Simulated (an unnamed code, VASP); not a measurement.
## Ru in VASP and in the unnamed code

```xyz
2
Lattice="2.6897 0.0000 0.0000 -1.3448 2.3293 0.0000 0.0000 0.0000 4.2524" Properties=species:S:1:pos:R:3 pbc="T T T"
Ru   -0.0933    1.5996    1.0631
Ru    1.4381    0.7297    3.1893
```

Change from the starting cell: mode 4 frozen in at -0.093 Å and mode 5 at +0.047 Å (largest displacements).

Alike in both runs: task single point; functional PBEsol; k mesh 18 × 18 × 10; occupations gaussian, width 0.15 eV; no spin polarisation.

|  | VASP | unnamed code |
| --- | --- | --- |
| version | VASP 6.6.1 | unnamed code |
| potentials or method | VASP PAW PBE potentials, release 64 (Ru_pv) | scalar-relativistic, plane waves, PAW |
| plane-wave cutoff (eV) | 520 | 420 |
| valence electrons in the cell | 28 | 32 |

```tsv
	VASP	unnamed code	unnamed code less VASP
gap on the k mesh at the Fermi level (eV)	none	none	-
pressure (GPa)	2.1	2.2	+0.08
traceless stress, the component that is largest in VASP (GPa)	3.72	3.70	-0.017
rms of the force components (eV/Å)	0.933	0.936	+0.0023
```

VASP's potentials were made for PBE, not for PBEsol, and the unnamed code warns of the same on its side. Atom by atom the forces differ by 0.002 eV/Å (rms over components). A gap of «none» marks a metal or a gap that the smearing closes. VASP's potentials hold 28 valence electrons a cell and the unnamed code's 32, so a difference there can come from the potentials and not from the codes.

Time and hardware:

|  | VASP | unnamed code |
| --- | --- | --- |
| wall time | not given | 14 s |
| run on | 1 core | 1 thread |
| processor | Intel Xeon 8259CL | Intel Xeon 6975P-C (Granite Rapids) |
| launch command | `mpirun -np 1 vasp_std > vasp.out` | `dft run input.yaml --threads 1 --pin off --max-ram 2048MiB --backend cpu --events-out ev --progress --plain --runs-dir out` |

Each run was timed once on a host shared with other jobs, which can slow it. A run may also have computed things that aren't shown. The unnamed code was a development build. These times show the scale of the cost.
